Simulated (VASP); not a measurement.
# Os in VASP: further runs

Os is run at these levels: PBEsol; tasks: single point.

Program: VASP 6.6.1. These are calculated values, not measurements. Logs are shortened: lines on timing, memory, paths and dates and some standing lists are left out, and cuts for length are marked.

### Step 1. The cell of the first run

Symmetry: I4/mmm, No. 139, tetragonal system. Conventional cell: a = 2.751 Å, b = 2.751 Å, c = 3.812 Å, α = 90.00°, β = 90.00°, γ = 90.00°. Os (site symmetry 4/mmm) has 12 Os at 2.72 to 2.75 Å within 3.6 Å.

### Step 2. Single point, PBEsol (zz strain of -2 %)

INCAR

```
  ALGO = Normal
  EDIFF = 1E-6
  ENCUT = 600
  GGA = PS
  GGA_COMPAT = False
  ISIF = 2
  ISMEAR = -1
  LASPH = True
  LCHARG = True
  LELF = True
  LREAL = False
  LVHAR = True
  LWAVE = False
  NBANDS = 10
  NELM = 120
  PREC = Accurate
  SIGMA = 0.05
```

KPOINTS

```
k-points
0
Gamma
  14 14 14
```

POSCAR

```
Os
1.0
    0.0000000000      1.9450000000      1.9061000000
    1.9450000000      0.0000000000      1.9061000000
    1.9450000000      1.9450000000      0.0000000000
Os
1
Direct
    0.0000000000      0.0000000000      0.0000000000
```

Potentials or basis: VASP PAW PBE potentials, release 64 (Os).

Run with:

```
$ cat potpaw_PBE.64/Os/POTCAR > POTCAR
$ mpirun -np 1 vasp_std > vasp.out
```

OUTCAR:

```text
EDIFF = 1E-6
   ENCUT = 600
   GGA = PS
   ISIF = 2
   ISMEAR = -1
   LASPH = True
   LREAL = False
   NELM = 120
   PREC = Accurate

 ion  position               nearest neighbor table
   1  0.000  0.000  0.000-

  LATTYP: Found a body centered tetragonal cell.
 ALAT       =     2.7506453788
 C/A-ratio  =     1.3859292911

  Lattice vectors:

 A1 = (   0.0000000000,  -1.9450000000,  -1.9061000000)
 A2 = (   0.0000000000,   1.9450000000,  -1.9061000000)
 A3 = (   1.9450000000,   0.0000000000,   1.9061000000)

Analysis of symmetry for initial positions (statically):
=====================================================================
 Subroutine PRICEL returns:
 Original cell was already a primitive cell.

 Routine SETGRP: Setting up the symmetry group for a
 body centered tetragonal supercell.

 Subroutine GETGRP returns: Found 16 space group operations
 (whereof 16 operations were pure point group operations)
 out of a pool of 16 trial point group operations.

The static configuration has the point symmetry D_4h.

Analysis of symmetry for dynamics (positions and initial velocities):
=====================================================================
 Subroutine PRICEL returns:
 Original cell was already a primitive cell.

 Routine SETGRP: Setting up the symmetry group for a
 body centered tetragonal supercell.

 Subroutine GETGRP returns: Found 16 space group operations
 (whereof 16 operations were pure point group operations)
 out of a pool of 16 trial point group operations.

The dynamic configuration has the point symmetry D_4h.

 Subroutine INISYM returns: Found 16 space group operations
 (whereof 16 operations are pure point group operations),
 and found     1 'primitive' translations

----------------------------------------------------------------------------------------

                                     Primitive cell

  volume of cell :      14.4216

  direct lattice vectors                    reciprocal lattice vectors
     0.000000000  1.945000000  1.906100000    -0.257069409  0.257069409  0.262315723
     1.945000000  0.000000000  1.906100000     0.257069409 -0.257069409  0.262315723
     1.945000000  1.945000000  0.000000000     0.257069409  0.257069409 -0.262315723

  length of vectors
     2.723277843  2.723277843  2.750645379     0.448306704  0.448306704  0.448306704

  position of ions in fractional coordinates (direct lattice)
     0.000000000  0.000000000  0.000000000

  ion indices of the primitive-cell ions
   primitive index   ion index
                 1           1
[... 78 lines left out ...]
   ISIF   =      2    stress and relaxation
   ISYM   =      2    0-nonsym 1-usesym 2-fastsym
   POTIM  = 0.5000    time-step for ionic-motion
   TEBEG  =    0.0;   TEEND  =   0.0 temperature during run
   PSTRESS=    0.0 pullay stress
   NELECT =       8.0000    total number of electrons
   NUPDOWN=      -1.0000    fix difference up-down
   EMIN   =  10.00;   EMAX   =-10.00  energy-range for DOS
   EFERMI =   0.00;   METHOD = LEGACY
   ISMEAR =    -1;   SIGMA  =   0.05  broadening in eV -4-tet -1-fermi 0-gaus
   EFERMI_NEDOS =   21; number of points for ismear=-14 and -15
   IALGO  =     38    algorithm
   IMIX   =      4    mixing-type and parameters
     AMIX     =   0.40;   BMIX     =  1.00
     AMIX_MAG =   1.60;   BMIX_MAG =  1.00
  volume/ion in A,a.u.               =      14.42        97.32
  Fermi-wavevector in a.u.,A,eV,Ry     =   1.345137  2.541940 24.618295  1.809394
  Thomas-Fermi vector in A             =   2.473074
   LORBIT       =      0    0 simple, 1 ext, 2 COOP (PROOUT), +10 PAW based schemes
   GGA     = PS    functional components
   LHFCALC =     F    Hartree Fock is set to
   AEXX    =    0.0000 exact exchange contribution
   IVDW    =     0    specifies the selected vdW correction
   LEPSILON=     F    determine dielectric tensor
   LRPA    =     F    only Hartree local field effects (RPA)
 non-spin polarized calculation
  energy-cutoff  :      600.00
  volume of cell :       14.42
 maximum number of plane-waves:       515
 NGX is ok and might be reduce to    24

 number of electron       8.0000000 magnetization

 Free energy of the ion-electron system (eV)
  ---------------------------------------------------
  ext. energy  EPLUGINS =         0.00000000
  ---------------------------------------------------
  free energy    TOTEN  =       -12.07480953 eV

  energy without entropy =      -12.06497504  energy(sigma->0) =      -12.06989229

 E-fermi :   8.6909     XC(G=0): -13.9793

 val. band max:        8.6676850259   @ k =  -0.2143   0.4286   0.2857
 cond. band min:       8.6935305069   @ k =  -0.3571  -0.0000   0.3571
 fundamental gap:      0.0258454810
 Fermi energy:         8.6908801115

 k-point     1 :       0.0000    0.0000    0.0000
  band No.  band energies     occupation
      1      -1.8680      2.00000
      2       5.7610      2.00000
      3       5.7610      2.00000
      4       6.0370      2.00000
      5       8.5929      1.75317
      6       8.9504      0.01109
      7      23.0310      0.00000
      8      28.4175      0.00000
      9      28.4175      0.00000
     10      29.0970      0.00000
[... 287 lines left out ...]
 k-point    24 :       0.2857    0.1429    0.0000
  band No.  band energies     occupation
      1       0.9756      2.00000
      2       4.3935      2.00000
      3       6.3072      2.00000
      4       6.9067      2.00000
      5       8.4370      1.98761
      6       9.7448      0.00000
      7      24.0040      0.00000
      8      27.1783      0.00000
      9      29.2771      0.00000
     10      30.2324      0.00000

 [... further k-points ...]

------------------------ aborting loop because EDIFF is reached ----------------------------------------

  FORCE on cell =-STRESS in cart. coord.  units (eV):
  Direction    XX          YY          ZZ          XY          YZ          ZX
  --------------------------------------------------------------------------------------
  -------------------------------------------------------------------------------------
  Total       -1.3171994     -1.3171994     -0.7907749      0.0000000     -0.0000000      0.0000000
  in kB     -146.3346599   -146.3346599    -87.8513786      0.0000000     -0.0000000      0.0000000
  external PRESSURE =    -126.8402328 kB  Pullay stress =       0.0000000 kB

 VOLUME and BASIS-vectors are now :
 -----------------------------------------------------------------------------
  energy-cutoff  :      600.00
  volume of cell :       14.42
      direct lattice vectors                 reciprocal lattice vectors
     0.000000000  1.945000000  1.906100000    -0.257069409  0.257069409  0.262315723
     1.945000000  0.000000000  1.906100000     0.257069409 -0.257069409  0.262315723
     1.945000000  1.945000000  0.000000000     0.257069409  0.257069409 -0.262315723

 POSITION                                       TOTAL-FORCE (eV/Angst)
 -----------------------------------------------------------------------------------
      0.00000      0.00000      0.00000         0.000000      0.000000     -0.000000
 -----------------------------------------------------------------------------------
    total drift:                               -0.000000      0.000000      0.000000

  FREE ENERGIE OF THE ION-ELECTRON SYSTEM (eV)
  ---------------------------------------------------
  free  energy   TOTEN  =       -12.0748095282 eV

  energy  without entropy=      -12.0649750434  energy(sigma->0) =      -12.06989229
```

stdout:

```text
POSCAR found type information on POSCAR Os
 POSCAR found :  1 types and       1 ions
 scaLAPACK will be used
 -----------------------------------------------------------------------------
|                                                                             |
|                                                                             |
|     You enforced a specific xc type in the INCAR file but a different       |
|     I HOPE YOU KNOW WHAT YOU ARE DOING!                                     |
|                                                                             |
 -----------------------------------------------------------------------------

 LDA part: xc-table for (Slater+PW92), standard interpolation
 POSCAR, INCAR and KPOINTS ok, starting setup
 FFT: planning ... GRIDC
 FFT: planning ... GRID_SOFT
 FFT: planning ... GRID
 WAVECAR not read
 entering main loop
```

Wall time 32 s (1 thread of Intel Xeon 8481C, shared host); peak memory 0.18 GiB.

What came out:

| Quantity | Value |
| --- | --- |
| Free energy | -12.0748 eV |
| Pressure | -12.7 GPa |
| Band gap on the k mesh | zero (bands 4 and 5 overlap by 3.93 eV) |

Stress tensor (GPa, compression positive):
```
-14.63   0.00   0.00
  0.00 -14.63   0.00
  0.00   0.00  -8.79
```

Caveat: the cell differs from its parent crystal (zz strain of -2 %); the stress differs along the axes, from -15 to -9 GPa; the PAW data sets were made with another functional, which shifts forces and pressure a little; spin-orbit coupling is left out, which moves the levels of the heavy elements.

### Step 3. Single point, PBEsol (equal xy, yz and zx shear strains of +3 %)

INCAR

```
SYSTEM = Os
PREC = Accurate
ENCUT = 600
EDIFF = 1E-6
ISMEAR = -1
SIGMA = 0.05
LREAL = .False.
LASPH = .True.
NELM = 120
ALGO = Normal
ISIF = 2
LWAVE = .False.
LCHARG = .False.
GGA = PS
NBANDS = 10
GGA_COMPAT = .False.
```

KPOINTS

```
Automatic mesh
0
Gamma
  14 14 14
  0 0 0
```

POSCAR

```
Os
1.0
    0.0583500000      1.9741750000      1.9741750000
    1.9741750000      0.0583500000      1.9741750000
    1.9741750000      1.9741750000      0.0583500000
Os
1
Direct
    0.0000000000      0.0000000000      0.0000000000
```

Potentials or basis: VASP PAW PBE potentials, release 64 (Os).

Run with:

```
$ cat potpaw_PBE.64/Os/POTCAR > POTCAR
$ mpirun -np 1 vasp_std > vasp.out
```

Run time: 33 s. Hardware: 1 thread of Intel Xeon 8481C, shared host; peak memory 0.19 GiB.

It converged, with:

```yaml
Free_energy: -12.0182 eV
Pressure: -18.7 GPa
Band_gap_on_the_k_mesh: zero (bands 4 and 5 overlap by 3.55 eV)
```

Stress tensor (GPa, compression positive):
```
-18.67  -7.74  -7.74
 -7.74 -18.67  -7.74
 -7.74  -7.74 -18.67
```

Levels at points of the mesh, in eV from the Fermi level:
```
           k point  band 1  band 2  band 3  band 4  band 5  band 6  band 7  band 8  band 9
(0.00, 0.00, 0.00)  -10.40   -3.26   -2.56   -2.56    0.10    0.10   14.29   18.97   20.31
(0.50, 0.00, 0.00)   -7.23   -3.35   -2.55   -0.04    2.03    2.64    8.66   13.72   19.19
(0.50, 0.50, 0.00)   -7.10   -6.41    2.18    2.27    2.90    3.03   11.44   11.52   12.52
(0.50, 0.50, 0.50)   -7.38   -2.80   -2.80   -0.64    2.17    2.17    7.72   14.22   20.49
```

Caveat: the cell differs from its parent crystal (equal xy, yz and zx shear strains of +3 %); the cell stands under tension; the PAW data sets were made with another functional, which shifts forces and pressure a little; spin-orbit coupling is left out, which moves the levels of the heavy elements.

The gap in the log of VASP goes by the Fermi energy; the results here count the filled bands.